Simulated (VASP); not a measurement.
# Ir (Fm-3m) in VASP: notebook

Ir is run at these levels: PBE; tasks: single point.

Everything below comes from runs of VASP 6.6.1. Logs are shortened: lines on timing, memory, paths and dates and some standing lists are left out, and cuts for length are marked.

### 1 The cell of the first run

The structure is cubic, space group Fm-3m (No. 225). The conventional cell has a = 3.831 Å, b = 3.831 Å, c = 3.831 Å, α = 90.00°, β = 90.00°, γ = 90.00°. Within 3.6 Å of Ir (site symmetry m-3m) lie 12 Ir at 2.71 Å.

### 2 Single point, PBE

Contents of INCAR:

```
PREC     = Accurate       # precision mode
ENCUT    = 500            # plane-wave cutoff, eV
EDIFF    = 1E-6           # SCF threshold, eV
ISMEAR   = 0              # smearing method
SIGMA    = 0.1            # smearing width, eV
LREAL    = False          # projectors in reciprocal space
LASPH    = True           # aspherical terms in the spheres
NELM     = 120            # most SCF steps
ALGO     = Normal         # electronic algorithm
ISIF     = 2              # what is computed and relaxed
LWAVE    = False          # write WAVECAR
LCHARG   = False          # write CHGCAR
GGA      = PE             # functional
NBANDS   = 10             # bands
GGA_COMPAT= False
```

Contents of KPOINTS:

```
Automatic mesh
0
Gamma
  6 6 6
```

Contents of POSCAR:

```
Ir
1.0
    0.0000000000      1.9156000000      1.9156000000
    1.9156000000      0.0000000000      1.9156000000
    1.9156000000      1.9156000000      0.0000000000
Ir
1
Direct
    0.0000000000      0.0000000000      0.0000000000
```

Potentials or basis: VASP PAW PBE potentials, release 64 (Ir).

The run is started by

```console
$ cat potpaw_PBE.64/Ir/POTCAR > POTCAR
$ mpirun -np 1 vasp_std > vasp.out
```

OUTCAR:

```text
PREC = Accurate
   ENCUT = 500
   EDIFF = 1E-6
   ISMEAR = 0
   LREAL = False
   LASPH = True
   NELM = 120
   ISIF = 2
   GGA = PE

 ion  position               nearest neighbor table
   1  0.000  0.000  0.000-

  LATTYP: Found a face centered cubic cell.
 ALAT       =     3.8312000000

  Lattice vectors:

 A1 = (   0.0000000000,   1.9156000000,   1.9156000000)
 A2 = (   1.9156000000,   0.0000000000,   1.9156000000)
 A3 = (   1.9156000000,   1.9156000000,   0.0000000000)

Analysis of symmetry for initial positions (statically):
=====================================================================
 Subroutine PRICEL returns:
 Original cell was already a primitive cell.

 Routine SETGRP: Setting up the symmetry group for a
 face centered cubic supercell.

 Subroutine GETGRP returns: Found 48 space group operations
 (whereof 48 operations were pure point group operations)
 out of a pool of 48 trial point group operations.

The static configuration has the point symmetry O_h .

Analysis of symmetry for dynamics (positions and initial velocities):
=====================================================================
 Subroutine PRICEL returns:
 Original cell was already a primitive cell.

 Routine SETGRP: Setting up the symmetry group for a
 face centered cubic supercell.

 Subroutine GETGRP returns: Found 48 space group operations
 (whereof 48 operations were pure point group operations)
 out of a pool of 48 trial point group operations.

The dynamic configuration has the point symmetry O_h .

 Subroutine INISYM returns: Found 48 space group operations
 (whereof 48 operations are pure point group operations),
 and found     1 'primitive' translations

----------------------------------------------------------------------------------------

                                     Primitive cell

  volume of cell :      14.0587

  direct lattice vectors                    reciprocal lattice vectors
     0.000000000  1.915600000  1.915600000    -0.261014826  0.261014826  0.261014826
     1.915600000  0.000000000  1.915600000     0.261014826 -0.261014826  0.261014826
     1.915600000  1.915600000  0.000000000     0.261014826  0.261014826 -0.261014826

  length of vectors
     2.709067500  2.709067500  2.709067500     0.452090940  0.452090940  0.452090940

  position of ions in fractional coordinates (direct lattice)
     0.000000000  0.000000000  0.000000000

[... 69 lines left out ...]
   NSW    =      0    number of steps for IOM
   IBRION =     -1    ionic relax: 0-MD 1-quasi-New 2-CG
   NFREE  =      0    steps in history (QN), initial steepest desc. (CG)
   ISIF   =      2    stress and relaxation
   ISYM   =      2    0-nonsym 1-usesym 2-fastsym
   POTIM  = 0.5000    time-step for ionic-motion
   TEBEG  =    0.0;   TEEND  =   0.0 temperature during run
   PSTRESS=    0.0 pullay stress
   NELECT =       9.0000    total number of electrons
   NUPDOWN=      -1.0000    fix difference up-down
   EMIN   =  10.00;   EMAX   =-10.00  energy-range for DOS
   EFERMI =   0.00;   METHOD = LEGACY
   ISMEAR =     0;   SIGMA  =   0.10  broadening in eV -4-tet -1-fermi 0-gaus
   EFERMI_NEDOS =   21; number of points for ismear=-14 and -15
   IALGO  =     38    algorithm
   IMIX   =      4    mixing-type and parameters
     AMIX     =   0.40;   BMIX     =  1.00
     AMIX_MAG =   1.60;   BMIX_MAG =  1.00
  volume/ion in A,a.u.               =      14.06        94.87
  Fermi-wavevector in a.u.,A,eV,Ry     =   1.410937  2.666284 27.085691  1.990742
  Thomas-Fermi vector in A             =   2.532839
   LORBIT       =      0    0 simple, 1 ext, 2 COOP (PROOUT), +10 PAW based schemes
   GGA     = PE    functional components
   LHFCALC =     F    Hartree Fock is set to
   AEXX    =    0.0000 exact exchange contribution
   IVDW    =     0    specifies the selected vdW correction
   LEPSILON=     F    determine dielectric tensor
   LRPA    =     F    only Hartree local field effects (RPA)
 non-spin polarized calculation
 Gauss-broadening in eV      SIGMA  =   0.10
  energy-cutoff  :      500.00
  volume of cell :       14.06
 maximum number of plane-waves:       368
   NGX =  9   NGY =  9   NGZ =  9

 number of electron       9.0000001 magnetization

 Free energy of the ion-electron system (eV)
  ---------------------------------------------------
  ext. energy  EPLUGINS =         0.00000000
  ---------------------------------------------------
  free energy    TOTEN  =        -8.77081707 eV

  energy without entropy =       -8.76399881  energy(sigma->0) =       -8.76740794

 E-fermi :  10.0650     XC(G=0): -14.0317

 val. band max:        9.9871881036   @ k =   0.5000   0.3333   0.1667
 cond. band min:      10.2648515138   @ k =   0.3333   0.0000   0.0000
 fundamental gap:      0.2776634102
 Fermi energy:        10.0649844249

 k-point     1 :       0.0000    0.0000    0.0000
  band No.  band energies     occupation
      1      -0.6702      2.00000
      2       6.5788      2.00000
      3       6.5788      2.00000
      4       6.5788      2.00000
      5       9.2824      2.00000
      6       9.2824      2.00000
      7      24.8420      0.00000
      8      30.4497      0.00000
      9      30.4497      0.00000
     10      30.4497      0.00000
[... 183 lines left out ...]
 k-point    16 :      -0.3333    0.5000    0.1667
  band No.  band energies     occupation
      1       3.6269      2.00000
      2       4.2266      2.00000
      3       7.4085      2.00000
      4       9.4877      2.00000
      5      11.9930      0.00000
      6      17.3505      0.00000
      7      19.0478      0.00000
      8      21.2307      0.00000
      9      23.7624      0.00000
     10      35.3147      0.00000

------------------------ aborting loop because EDIFF is reached ----------------------------------------

  FORCE on cell =-STRESS in cart. coord.  units (eV):
  Direction    XX          YY          ZZ          XY          YZ          ZX
  --------------------------------------------------------------------------------------
  -------------------------------------------------------------------------------------
  Total        1.1388604      1.1388604      1.1388604      0.0000000      0.0000000     -0.0000000
  in kB      129.7886084    129.7886084    129.7886084      0.0000000      0.0000000     -0.0000000
  external PRESSURE =     129.7886084 kB  Pullay stress =       0.0000000 kB

 VOLUME and BASIS-vectors are now :
 -----------------------------------------------------------------------------
  energy-cutoff  :      500.00
  volume of cell :       14.06
      direct lattice vectors                 reciprocal lattice vectors
     0.000000000  1.915600000  1.915600000    -0.261014826  0.261014826  0.261014826
     1.915600000  0.000000000  1.915600000     0.261014826 -0.261014826  0.261014826
     1.915600000  1.915600000  0.000000000     0.261014826  0.261014826 -0.261014826

 POSITION                                       TOTAL-FORCE (eV/Angst)
 -----------------------------------------------------------------------------------
      0.00000      0.00000      0.00000         0.000000      0.000000      0.000000
 -----------------------------------------------------------------------------------
    total drift:                                0.000000     -0.000000     -0.000000

  FREE ENERGIE OF THE ION-ELECTRON SYSTEM (eV)
  ---------------------------------------------------
  free  energy   TOTEN  =        -8.7708170708 eV

  energy  without entropy=       -8.7639988081  energy(sigma->0) =       -8.76740794
```

OSZICAR:

```text
N       E                     dE             d eps       ncg     rms          rms(c)
DAV:   1     0.476514324882E+02    0.47651E+02   -0.40231E+03   328   0.775E+02
DAV:   2    -0.839813181673E+01   -0.56050E+02   -0.54063E+02   340   0.193E+02
DAV:   3    -0.932644933575E+01   -0.92832E+00   -0.92650E+00   378   0.300E+01
DAV:   4    -0.933410494090E+01   -0.76556E-02   -0.76544E-02   356   0.265E+00
DAV:   5    -0.933426411747E+01   -0.15918E-03   -0.15917E-03   358   0.375E-01    0.156E+01
DAV:   6    -0.887212164807E+01    0.46214E+00   -0.76217E-01   358   0.109E+01    0.645E+00
DAV:   7    -0.877731280564E+01    0.94809E-01   -0.27745E-01   386   0.608E+00    0.141E+00
DAV:   8    -0.877441076638E+01    0.29020E-02   -0.22283E-03   342   0.487E-01    0.102E+00
DAV:   9    -0.877081225763E+01    0.35985E-02   -0.21122E-03   364   0.642E-01    0.124E-02
DAV:  10    -0.877081565181E+01   -0.33942E-05   -0.11866E-05   442   0.308E-02    0.286E-02
DAV:  11    -0.877081705023E+01   -0.13984E-05   -0.10187E-06   240   0.112E-02    0.183E-03
DAV:  12    -0.877081707080E+01   -0.20568E-07   -0.34064E-08   174   0.193E-03
   1 F= -.87708171E+01 E0= -.87674079E+01  d E =-.681826E-02
```

stdout:

```text
POSCAR found type information on POSCAR Ir
 POSCAR found :  1 types and       1 ions
 scaLAPACK will be used
 LDA part: xc-table for (Slater+PW92), standard interpolation
 POSCAR, INCAR and KPOINTS ok, starting setup
 FFT: planning ... GRIDC
 FFT: planning ... GRID_SOFT
 FFT: planning ... GRID
 WAVECAR not read
 entering main loop
```

Wall time 3.8 s (1 thread of Intel Xeon (Emerald Rapids), shared host); peak memory 0.12 GiB.

What came out:

```
Free energy            : -8.7708 eV
Pressure               : 13.0 GPa
Band gap on the k mesh : zero (an odd number of electrons rules out a gap without spin polarisation)
```

Levels at points of the mesh, in eV from the Fermi level:
```tsv
k point	band 1	band 2	band 3	band 4	band 5	band 6	band 7	band 8
(0.00, 0.00, 0.00)	-10.74	-3.49	-3.49	-3.49	-0.78	-0.78	14.78	20.38
(0.50, 0.00, 0.00)	-7.72	-3.60	-3.60	-0.33	1.33	1.33	7.77	14.31
(0.50, 0.50, 0.00)	-7.55	-6.97	1.30	1.92	1.92	2.15	11.04	12.19
```

Caveat: the k points lie up to 0.47 Å⁻¹ apart, too coarse for converged energies and pressures of a metal; spin-orbit coupling is left out, which moves the levels of the heavy elements.

### 3 Single point, PBE

Contents of INCAR:

```
PREC = Accurate
ENCUT = 500
EDIFF = 1E-6
ISMEAR = 0
SIGMA = 0.1
LREAL = F
LASPH = T
NELM = 120
ALGO = Normal
ISIF = 2
LWAVE = F
LCHARG = F
GGA = PE
NBANDS = 10
GGA_COMPAT = F
```

Contents of KPOINTS:

```
Automatic mesh
0
Gamma
  24 24 24
```

POSCAR is that of step 2.

Potentials or basis: VASP PAW PBE potentials, release 64 (Ir).

The run is started by

```console
$ cat potpaw_PBE.64/Ir/POTCAR > POTCAR
$ mpirun -np 1 vasp_std > vasp.out
```

OUTCAR:

```text
PREC = Accurate
   ENCUT = 500
   EDIFF = 1E-6
   ISMEAR = 0
   LREAL = F
   LASPH = T
   NELM = 120
   ISIF = 2
   GGA = PE

 ion  position               nearest neighbor table
   1  0.000  0.000  0.000-

  LATTYP: Found a face centered cubic cell.
 ALAT       =     3.8312000000

  Lattice vectors:

 A1 = (   0.0000000000,   1.9156000000,   1.9156000000)
 A2 = (   1.9156000000,   0.0000000000,   1.9156000000)
 A3 = (   1.9156000000,   1.9156000000,   0.0000000000)

Analysis of symmetry for initial positions (statically):
=====================================================================
 Subroutine PRICEL returns:
 Original cell was already a primitive cell.

 Routine SETGRP: Setting up the symmetry group for a
 face centered cubic supercell.

 Subroutine GETGRP returns: Found 48 space group operations
 (whereof 48 operations were pure point group operations)
 out of a pool of 48 trial point group operations.

The static configuration has the point symmetry O_h .

Analysis of symmetry for dynamics (positions and initial velocities):
[... 162 lines left out ...]
 Fermi energy:        10.5215974866

 k-point     1 :       0.0000    0.0000    0.0000
  band No.  band energies     occupation
      1      -0.6719      2.00000
      2       6.5944      2.00000
      3       6.5944      2.00000
      4       6.5944      2.00000
      5       9.3108      2.00000
      6       9.3108      2.00000
      7      24.8277      0.00000
      8      30.4522      0.00000
      9      30.4522      0.00000
     10      30.4522      0.00000
[... 287 lines left out ...]
 k-point    24 :       0.4583    0.0417    0.0000
  band No.  band energies     occupation
      1       2.4212      2.00000
      2       6.4570      2.00000
      3       6.5950      2.00000
      4       8.9349      2.00000
      5      11.3728      0.00000
      6      11.4909      0.00000
      7      18.4857      0.00000
      8      24.6829      0.00000
      9      30.4192      0.00000
     10      30.7718      0.00000

 [... further k-points ...]

------------------------ aborting loop because EDIFF is reached ----------------------------------------

  FORCE on cell =-STRESS in cart. coord.  units (eV):
  Direction    XX          YY          ZZ          XY          YZ          ZX
  --------------------------------------------------------------------------------------
  -------------------------------------------------------------------------------------
  Total        1.0707291      1.0707291      1.0707291     -0.0000000      0.0000000      0.0000000
  in kB      122.0241232    122.0241232    122.0241232     -0.0000000      0.0000000      0.0000000
  external PRESSURE =     122.0241232 kB  Pullay stress =       0.0000000 kB

 VOLUME and BASIS-vectors are now :
 -----------------------------------------------------------------------------
  energy-cutoff  :      500.00
  volume of cell :       14.06
      direct lattice vectors                 reciprocal lattice vectors
     0.000000000  1.915600000  1.915600000    -0.261014826  0.261014826  0.261014826
     1.915600000  0.000000000  1.915600000     0.261014826 -0.261014826  0.261014826
     1.915600000  1.915600000  0.000000000     0.261014826  0.261014826 -0.261014826

 POSITION                                       TOTAL-FORCE (eV/Angst)
 -----------------------------------------------------------------------------------
      0.00000      0.00000      0.00000         0.000000      0.000000      0.000000
 -----------------------------------------------------------------------------------
    total drift:                                0.000000      0.000000     -0.000000

  FREE ENERGIE OF THE ION-ELECTRON SYSTEM (eV)
  ---------------------------------------------------
  free  energy   TOTEN  =        -8.8345563383 eV

  energy  without entropy=       -8.8299779220  energy(sigma->0) =       -8.83226713
```

OSZICAR:

```text
N       E                     dE             d eps       ncg     rms          rms(c)
DAV:   1     0.469978222191E+02    0.46998E+02   -0.42314E+03  8340   0.791E+02
DAV:   2    -0.851528915449E+01   -0.55513E+02   -0.52761E+02  8480   0.194E+02
DAV:   3    -0.937691431849E+01   -0.86163E+00   -0.85820E+00  9712   0.293E+01
DAV:   4    -0.938476110021E+01   -0.78468E-02   -0.78453E-02  9348   0.262E+00
DAV:   5    -0.938491766755E+01   -0.15657E-03   -0.15657E-03  9458   0.350E-01    0.155E+01
DAV:   6    -0.892874027089E+01    0.45618E+00   -0.77524E-01  9234   0.108E+01    0.642E+00
DAV:   7    -0.884071840760E+01    0.88022E-01   -0.26550E-01  9826   0.585E+00    0.147E+00
DAV:   8    -0.883842977725E+01    0.22886E-02   -0.20513E-03  8970   0.471E-01    0.115E+00
DAV:   9    -0.883455250887E+01    0.38773E-02   -0.25240E-03  9280   0.705E-01    0.232E-02
DAV:  10    -0.883455487141E+01   -0.23625E-05   -0.16440E-05 11710   0.411E-02    0.263E-02
DAV:  11    -0.883455636261E+01   -0.14912E-05   -0.12280E-06  7324   0.122E-02    0.175E-03
DAV:  12    -0.883455633832E+01    0.24287E-07   -0.29585E-08  4436   0.176E-03
   1 F= -.88345563E+01 E0= -.88322671E+01  d E =-.457842E-02
```

It took 63 s on 1 thread of Intel Xeon (Emerald Rapids), shared host; peak memory 0.18 GiB.

What came out:

```
Free energy            : -8.8346 eV
Pressure               : 12.2 GPa
Band gap on the k mesh : zero (an odd number of electrons rules out a gap without spin polarisation)
```

Caveat: the cell stands under pressure; spin-orbit coupling is left out, which moves the levels of the heavy elements.

### 4 Single point, PBE

Contents of INCAR:

```
  PREC = Accurate
  ENCUT = 500
  EDIFF = 1E-6
  ISMEAR = 0
  SIGMA = 0.1
  LREAL = False
  LASPH = True
  NELM = 120
  ALGO = Normal
  ISIF = 2
  LWAVE = False
  LCHARG = True
  GGA = PE
  LELF = True
  LVHAR = True
  NBANDS = 10
  GGA_COMPAT = False
```

Contents of KPOINTS:

```
Automatic mesh
0
Gamma
  30 30 30
```

POSCAR is that of step 3.

The run is started by

```console
$ cat potpaw_PBE.64/Ir/POTCAR > POTCAR
$ mpirun -np 1 vasp_std > vasp.out
```

It took 70 s on 1 thread of Intel Xeon 8481C, shared host; peak memory 0.22 GiB.

It converged, with:

* Free energy: -8.8344 eV
* Pressure: 12.2 GPa
* Band gap on the k mesh: zero (an odd number of electrons rules out a gap without spin polarisation)

Levels at points of the mesh, in eV from the Fermi level:
| k point | band 2 | band 3 | band 4 | band 5 | band 6 | band 7 |
| --- | --- | --- | --- | --- | --- | --- |
| (0.00, 0.00, 0.00) | -3.91 | -3.91 | -3.91 | -1.20 | -1.20 | 14.32 |
| (0.50, 0.00, 0.00) | -4.02 | -4.02 | -0.77 | 0.92 | 0.92 | 7.34 |
| (0.50, 0.50, 0.00) | -7.40 | 0.89 | 1.50 | 1.50 | 1.71 | 10.61 |

Caveat: the cell stands under pressure; spin-orbit coupling is left out, which moves the levels of the heavy elements.

### 5 The runs side by side

| k mesh | gap on the mesh (eV) | pressure (GPa) |
| --- | --- | --- |
| 6 × 6 × 6 | none | 13.0 |
| 24 × 24 × 24 | none | 12.2 |
| 30 × 30 × 30 | none | 12.2 |

Alike in all rows: task single point; level PBE; potentials or basis VASP PAW PBE potentials, release 64 (Ir); no spin polarisation; cell as given; cutoff (eV) 500; smearing gaussian 0.1 eV.

Caveats: some runs use coarse meshes; spin-orbit coupling is left out, which moves the levels of the heavy elements; the cell stands under pressure (at least some runs).

Absolute energies hang on the potentials; compare differences alone.

The gap in the log of VASP goes by the Fermi energy; the results here count the filled bands.